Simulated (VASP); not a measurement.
**Si3Sn: single point with PBE**

Crystal: Si3Sn.

```
Si Sn
1.0
     1.99429    1.15140    6.54558
    -1.99429    1.15140    6.54558
     0.00000   -2.30281    6.54558
Si Sn
3 1
Direct
  0.00630 0.00630 0.00630
  0.49296 0.49296 0.49296
  0.37535 0.37535 0.37535
  0.87540 0.87540 0.87540
```

```
Program                : VASP 6.6.1
Task                   : single point
Functional             : PBE
Potentials or basis    : VASP PAW PBE potentials, release 64 (Si, Sn_d)
Cutoff                 : 520 eV
k mesh                 : 6 × 6 × 6
Occupations            : gaussian, width 0.01 eV
Spin                   : no spin polarisation
Dipole correction      : no
Further INCAR settings : ALGO = Normal; EDIFF = 1e-06; NBANDS = 21
```

```json
{
  "Pressure": "4.9 GPa",
  "Largest force": "0.144 eV/Å",
  "Band gap on the k mesh": "0.14 eV (least direct gap 0.50 eV)"
}
```

Forces in eV/Å, atoms in the order of the input:
```
Si   0.000  0.000  0.055
Si   0.000  0.000 -0.046
Si   0.000  0.000 -0.144
Sn   0.000  0.000  0.135
```

Levels at points of the mesh, in eV from the valence-band top:
```tsv
k point	band 10	band 11	band 12	band 13	band 14	band 15	band 16	band 17
(0.00, 0.00, 0.00)	-1.87	-0.48	0.00	0.00	0.50	1.89	1.92	1.92
(0.50, 0.00, 0.00)	-3.99	-3.80	-3.02	-2.10	0.55	1.73	3.73	3.93
(0.50, 0.50, 0.00)	-3.34	-3.28	-1.62	-1.43	0.14	0.34	0.90	2.91
(0.50, 0.50, 0.50)	-1.73	-1.73	-0.52	-0.52	0.54	2.00	2.58	2.58
```

Run time: 4.9 min on 1 thread of Intel Xeon 8259CL (shared host), peak memory 0.41 GiB.

Caveat: the cell stands under pressure; spin-orbit coupling is left out, which moves the levels of the heavy elements. A k mesh can miss the band edges.
